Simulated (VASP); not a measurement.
Here is a VASP 6.6.1 calculation.

The input INCAR:

```
SYSTEM = MoS2
PREC = Accurate
ENCUT = 400
EDIFF = 1E-6
ISMEAR = 0
SIGMA = 0.02
LREAL = .False.
LASPH = .True.
NELM = 120
ALGO = Normal
ISIF = 2
LWAVE = .False.
LCHARG = .False.
LDIPOL = .True.
IDIPOL = 3
DIPOL = 0.5 0.5 0.437
GGA = PE
NBANDS = 20
GGA_COMPAT = .False.
NELMDL = -8
```

File KPOINTS:

```
Automatic mesh
0
Gamma
  12 12 1
  0 0 0
```

The input POSCAR:

```
MoS2
1.0
    3.2166423998      0.0000000000      0.0000000000
    1.6083211999      2.7856940331      0.0000000000
    0.0000000000      0.0000000000     30.0508795867
S Mo
2 1
Direct
    0.6666666667      0.6666666667      0.3851182236
    0.6666666667      0.6666666667      0.4884299499
    0.3333333333      0.3333333333      0.4367740867
```

Potentials or basis: VASP PAW PBE potentials, release 64 (S, Mo_sv).

Launch:

```console
$ cat potpaw_PBE.64/S/POTCAR potpaw_PBE.64/Mo_sv/POTCAR > POTCAR
$ mpirun -np 1 vasp_std > vasp.out
```

(1) Estimate the largest force.

(2) Estimate the band gap on the k mesh.

Answers

(1) 0.008 eV/Å.

(2) 1.43 eV (least direct gap 1.57 eV).

Time and hardware: the PBE single point behind this (3 atoms in its input) needed 2.9 min on one MPI rank of Intel Xeon (Emerald Rapids). The host was shared with other jobs.
